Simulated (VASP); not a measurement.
# TaSe2 in VASP: single point with PBEsol+D3(BJ)

Aim: the single point of TaSe2 with PBEsol+D3(BJ).

All numbers are computed with VASP 6.6.1; they aren't measurements. Logs are shortened: lines on timing, memory, paths and dates and some standing lists are left out, and cuts for length are marked.

### Step 1. The cell of the first run

The cell holds a slab with vacuum, 3 atoms: a = 3.368 Å, b = 3.368 Å, c = 25.020 Å, α = 90.00°, β = 90.00°, γ = 120.00°.

### Step 2. Single point, PBEsol+D3(BJ)

File INCAR:

```
SYSTEM = TaSe2
ALGO = Normal
DIPOL = 0.5 0.5 0.364
EDIFF = 1E-6
ENCUT = 400
GGA = PS
GGA_COMPAT = .FALSE.
IDIPOL = 3
ISIF = 2
ISMEAR = 0
IVDW = 12
LASPH = .TRUE.
LCHARG = .FALSE.
LDIPOL = .TRUE.
LREAL = .FALSE.
LWAVE = .FALSE.
NBANDS = 18
NELM = 120
NELMDL = -8
PREC = Accurate
SIGMA = 0.04
```

File KPOINTS:

```
k-points
0
G
  12 12 1
  0 0 0
```

File POSCAR:

```
TaSe2
1.0
    3.3683163417      0.0000000000      0.0000000000
   -1.6841581709      2.9170475199      0.0000000000
    0.0000000000      0.0000000000     25.0200000000
Se Ta
2 1
Direct
    0.6666666667      0.3333333333      0.2964419432
    0.6666666667      0.3333333333      0.4306325814
    0.3333333333      0.6666666667      0.3639673041
```

Potentials or basis: VASP PAW PBE potentials, release 64 (Se, Ta_pv).

Started as:

```bash
$ cat potpaw_PBE.64/Se/POTCAR potpaw_PBE.64/Ta_pv/POTCAR > POTCAR
$ mpirun -np 1 vasp_std > vasp.out
```

OUTCAR:

```text
SYSTEM = TaSe2
   EDIFF = 1E-6
   ENCUT = 400
   GGA = PS
   ISIF = 2
   ISMEAR = 0
   IVDW = 12
   LASPH = .TRUE.
   LREAL = .FALSE.
   NELM = 120
   NELMDL = -8
   PREC = Accurate
 IVDW          = 12

 ion  position               nearest neighbor table
   1  0.667  0.333  0.296-   3 2.58   3 2.58   3 2.58
   2  0.667  0.333  0.431-   3 2.56   3 2.56   3 2.56
   3  0.333  0.667  0.364-   2 2.56   2 2.56   2 2.56   1 2.58   1 2.58   1 2.58

  LATTYP: Found a hexagonal cell.
 ALAT       =     3.3683163417
 C/A-ratio  =     7.4280434086

  Lattice vectors:

 A1 = (   3.3683163417,   0.0000000000,   0.0000000000)
 A2 = (  -1.6841581709,   2.9170475199,   0.0000000000)
 A3 = (   0.0000000000,   0.0000000000,  25.0200000000)

Analysis of symmetry for initial positions (statically):
=====================================================================
 Subroutine PRICEL returns:
 Original cell was already a primitive cell.

 Routine SETGRP: Setting up the symmetry group for a
 hexagonal supercell.

 Subroutine GETGRP returns: Found  6 space group operations
 (whereof  6 operations were pure point group operations)
 out of a pool of 24 trial point group operations.

The static configuration has the point symmetry C_3v.

Analysis of symmetry for dynamics (positions and initial velocities):
=====================================================================
 Subroutine PRICEL returns:
 Original cell was already a primitive cell.

 Routine SETGRP: Setting up the symmetry group for a
 hexagonal supercell.

 Subroutine GETGRP returns: Found  6 space group operations
 (whereof  6 operations were pure point group operations)
 out of a pool of 24 trial point group operations.

The dynamic configuration has the point symmetry C_3v.

 Subroutine INISYM returns: Found  6 space group operations
 (whereof  6 operations are pure point group operations),
 and found     1 'primitive' translations

----------------------------------------------------------------------------------------

                                     Primitive cell

  volume of cell :     245.8350

  direct lattice vectors                    reciprocal lattice vectors
     3.368316342  0.000000000  0.000000000     0.296884229  0.171406190  0.000000000
    -1.684158171  2.917047520  0.000000000     0.000000000  0.342812379  0.000000000
     0.000000000  0.000000000 25.020000000     0.000000000  0.000000000  0.039968026

  length of vectors
     3.368316342  3.368316342 25.020000000     0.342812379  0.342812379  0.039968026

  position of ions in fractional coordinates (direct lattice)
     0.666666667  0.333333333  0.296441943
     0.666666667  0.333333333  0.430632581
     0.333333333  0.666666667  0.363967304

  ion indices of the primitive-cell ions
   primitive index   ion index
                 1           1
                 2           2
                 3           3

----------------------------------------------------------------------------------------

 KPOINTS: k-points

Automatic generation of k-mesh.
 Grid dimensions read from file:
 generate k-points for:   12   12    1

 Generating k-lattice:

  Cartesian coordinates                     Fractional coordinates (reciprocal lattice)
     0.024740352  0.014283849  0.000000000     0.083333333  0.000000000  0.000000000
     0.000000000  0.028567698  0.000000000     0.000000000  0.083333333  0.000000000
     0.000000000  0.000000000  0.039968026     0.000000000  0.000000000  1.000000000

  Length of vectors
     0.028567698  0.028567698  0.039968026

  Shift w.r.t. Gamma in fractional coordinates (k-lattice)
     0.000000000  0.000000000  0.000000000

 Subroutine IBZKPT returns following result:
 ===========================================

 Found     19 irreducible k-points:

 Following reciprocal coordinates:
            Coordinates               Weight
  0.000000  0.000000  0.000000      1.000000
  0.083333  0.000000  0.000000      6.000000
  0.166667  0.000000  0.000000      6.000000
  0.250000  0.000000  0.000000      6.000000
  0.333333  0.000000  0.000000      6.000000
  0.416667  0.000000  0.000000      6.000000
[... 11 lines left out ...]
  0.333333  0.250000  0.000000     12.000000
  0.333333  0.333333  0.000000      2.000000
   k-points           NKPTS =     19   k-points in BZ     NKDIM =     19   number of bands    NBANDS=     18
   number of dos      NEDOS =    301   number of ions     NIONS =      3
   total plane-waves  NPLWV =  96768
   dimension x,y,z NGX =    24 NGY =   24 NGZ =  168
   dimension x,y,z NGXF=    48 NGYF=   48 NGZF=  336
   ions per type =               2   1
   NGX,Y,Z   is equivalent  to a cutoff of  11.85, 11.85, 11.16 a.u.
   NGXF,Y,Z  is equivalent  to a cutoff of  23.69, 23.69, 22.33 a.u.
 SYSTEM =  TaSe2
   PREC   = accura    normal or accurate (medium, high low for compatibility)
   ISTART =      0    job   : 0-new  1-cont  2-samecut
   ICHARG =      2    charge: 1-file 2-atom 10-const
   ISPIN  =      1    spin polarized calculation?
   LNONCOLLINEAR =      F non collinear calculations
   LSORBIT =      F    spin-orbit coupling
   LASPH  =      T    aspherical Exc in radial PAW
   ENCUT  =  400.0 eV  29.40 Ry    5.42 a.u.   5.49  5.49 40.80*2*pi/ulx,y,z
   NELM   =    120;   NELMIN=  2; NELMDL= -8     # of ELM steps
   EDIFF  = 0.1E-05   stopping-criterion for ELM
   LREAL  =      F    real-space projection
   EDIFFG = 0.1E-04   stopping-criterion for IOM
   NSW    =      0    number of steps for IOM
   IBRION =     -1    ionic relax: 0-MD 1-quasi-New 2-CG
   NFREE  =      0    steps in history (QN), initial steepest desc. (CG)
   ISIF   =      2    stress and relaxation
   ISYM   =      2    0-nonsym 1-usesym 2-fastsym
   POTIM  = 0.5000    time-step for ionic-motion
   TEBEG  =    0.0;   TEEND  =   0.0 temperature during run
   PSTRESS=    0.0 pullay stress
   NELECT =      23.0000    total number of electrons
   NUPDOWN=      -1.0000    fix difference up-down
   EMIN   =  10.00;   EMAX   =-10.00  energy-range for DOS
   EFERMI =   0.00;   METHOD = LEGACY
   ISMEAR =     0;   SIGMA  =   0.04  broadening in eV -4-tet -1-fermi 0-gaus
   EFERMI_NEDOS =   21; number of points for ismear=-14 and -15
   IALGO  =     38    algorithm
   IMIX   =      4    mixing-type and parameters
     AMIX     =   0.40;   BMIX     =  1.00
     AMIX_MAG =   1.60;   BMIX_MAG =  1.00
  volume/ion in A,a.u.               =      81.94       552.99
  Fermi-wavevector in a.u.,A,eV,Ry     =   0.743195  1.404435  7.515029  0.552339
  Thomas-Fermi vector in A             =   1.838253
   LORBIT       =      0    0 simple, 1 ext, 2 COOP (PROOUT), +10 PAW based schemes
   GGA     = PS    functional components
   LHFCALC =     F    Hartree Fock is set to
   AEXX    =    0.0000 exact exchange contribution
   IVDW    =    12    specifies the selected vdW correction
   LEPSILON=     F    determine dielectric tensor
   LRPA    =     F    only Hartree local field effects (RPA)
 non-spin polarized calculation
 Gauss-broadening in eV      SIGMA  =   0.04
  energy-cutoff  :      400.00
  volume of cell :      245.83
 maximum number of plane-waves:      4537
 NGX is ok and might be reduce to    24
   NGX = 11   NGY = 11   NGZ = 81

 dipolmoment           0.000000      0.000000      0.000405 electrons x Angstroem

 number of electron      23.0000006 magnetization

 dipolmoment           0.000000      0.000000     -0.002112 electrons x Angstroem

 Free energy of the ion-electron system (eV)
  ---------------------------------------------------
  ext. energy  EPLUGINS =         0.00000000
  ---------------------------------------------------
  free energy    TOTEN  =       -22.65387094 eV

  energy without entropy =      -22.65204592  energy(sigma->0) =      -22.65295843

 E-fermi :  -2.9180     XC(G=0):  -3.1323

 val. band max:       -2.9410685655   @ k =   0.2500   0.1667   0.0000
 cond. band min:      -2.8329985189   @ k =   0.1667   0.0833   0.0000
 fundamental gap:      0.1080700466
 Fermi energy:        -2.9180068637

 k-point     1 :       0.0000    0.0000    0.0000
  band No.  band energies     occupation
      1     -37.3117      2.00000
      2     -37.1879      2.00000
      3     -37.1879      2.00000
      4     -17.1672      2.00000
      5     -15.8966      2.00000
      6      -8.5862      2.00000
[... 10 lines left out ...]
     17       1.5629      0.00000
     18       2.2322      0.00000

 k-point     2 :       0.0833    0.0000    0.0000
  band No.  band energies     occupation
      1     -37.3080      2.00000
      2     -37.2064      2.00000
      3     -37.1922      2.00000
      4     -17.0687      2.00000
      5     -15.8530      2.00000
      6      -8.4572      2.00000
[... 10 lines left out ...]
     17       2.0152      0.00000
     18       2.3695      0.00000

 k-point     3 :       0.1667    0.0000    0.0000
  band No.  band energies     occupation
      1     -37.2978      2.00000
      2     -37.2566      2.00000
      3     -37.2037      2.00000
      4     -16.7880      2.00000
      5     -15.7288      2.00000
      6      -8.0988      2.00000
[... 10 lines left out ...]
     17       2.5564      0.00000
     18       2.7466      0.00000

 k-point     4 :       0.2500    0.0000    0.0000
  band No.  band energies     occupation
      1     -37.3242      2.00000
      2     -37.2838      2.00000
      3     -37.2194      2.00000
      4     -16.3705      2.00000
      5     -15.5453      2.00000
      6      -7.6506      2.00000
[... 270 lines left out ...]
      4     -15.3751      2.00000
      5     -15.1030      2.00000
      6      -7.8950      2.00000
[... 10 lines left out ...]
     17       3.7110      0.00000
     18       4.7418      0.00000

 k-point    18 :       0.3333    0.2500    0.0000
  band No.  band energies     occupation
      1     -37.4108      2.00000
      2     -37.3282      2.00000
      3     -37.2507      2.00000
      4     -15.1630      2.00000
      5     -15.0038      2.00000
      6      -7.9257      2.00000
[... 10 lines left out ...]
     17       3.1970      0.00000
     18       4.5685      0.00000

 k-point    19 :       0.3333    0.3333    0.0000
  band No.  band energies     occupation
      1     -37.3909      2.00000
      2     -37.3592      2.00000
      3     -37.2488      2.00000
      4     -15.0879      2.00000
      5     -14.9634      2.00000
      6      -7.7264      2.00000
[... 10 lines left out ...]
     17       3.3838      0.00000
     18       3.9943      0.00000

------------------------ aborting loop because EDIFF is reached ----------------------------------------

 vacuum level on the upper side and lower side of the slab       (xc-potential included)        -0.027         0.011

 Edisp (eV)   -0.83923

 E8    (eV) :    -0.5899

  FORCE on cell =-STRESS in cart. coord.  units (eV):
  Direction    XX          YY          ZZ          XY          YZ          ZX
  --------------------------------------------------------------------------------------
  -------------------------------------------------------------------------------------
  Total       0.80661     0.80661     0.20732    -0.00000     0.00000     0.00000
  in kB       5.25694     5.25694     1.35113    -0.00000     0.00000     0.00000
  external pressure =        3.96 kB  Pullay stress =        0.00 kB

 VOLUME and BASIS-vectors are now :
 -----------------------------------------------------------------------------
  energy-cutoff  :      400.00
  volume of cell :      245.83
      direct lattice vectors                 reciprocal lattice vectors
     3.368316342  0.000000000  0.000000000     0.296884229  0.171406190  0.000000000
    -1.684158171  2.917047520  0.000000000     0.000000000  0.342812379  0.000000000
     0.000000000  0.000000000 25.020000000     0.000000000  0.000000000  0.039968026

 POSITION                                       TOTAL-FORCE (eV/Angst)
 -----------------------------------------------------------------------------------
      1.68416      0.97235      7.41698        -0.000000      0.000000      0.048661
      1.68416      0.97235     10.77443        -0.000000     -0.000000      0.191184
     -0.00000      1.94470      9.10646         0.000000     -0.000000     -0.239845
 -----------------------------------------------------------------------------------
    total drift:                                0.000000     -0.000000      0.000578

  FREE ENERGIE OF THE ION-ELECTRON SYSTEM (eV)
  ---------------------------------------------------
  free  energy   TOTEN  =       -23.4931024127 eV

  energy  without entropy=      -23.4912774007  energy(sigma->0) =      -23.49218991

 vacuum level on the upper side and lower side of the slab         2.408         2.450
```

Wall time 70 s (1 thread of Intel Xeon 8481C, shared host); peak memory 0.33 GiB.

What came out:

| Item | Value |
| --- | --- |
| Free energy | -23.4931 eV |
| Largest force | 0.240 eV/Å |
| Band gap on the k mesh | zero (an odd number of electrons rules out a gap without spin polarisation) |
| Dispersion energy per atom | -0.280 eV |

Forces in eV/Å, atoms in the order of the input:
```
Se   0.000  0.000  0.049
Se   0.000  0.000  0.191
Ta   0.000  0.000 -0.240
```

Caveat: the PAW data sets were made with another functional, which shifts forces and pressure a little; spin-orbit coupling is left out, which moves the levels of the heavy elements; an odd number of electrons without spin polarisation forces a metal; a magnetic or distorted state may lie lower.

The gap in the log of VASP goes by the Fermi energy; the results here count the filled bands.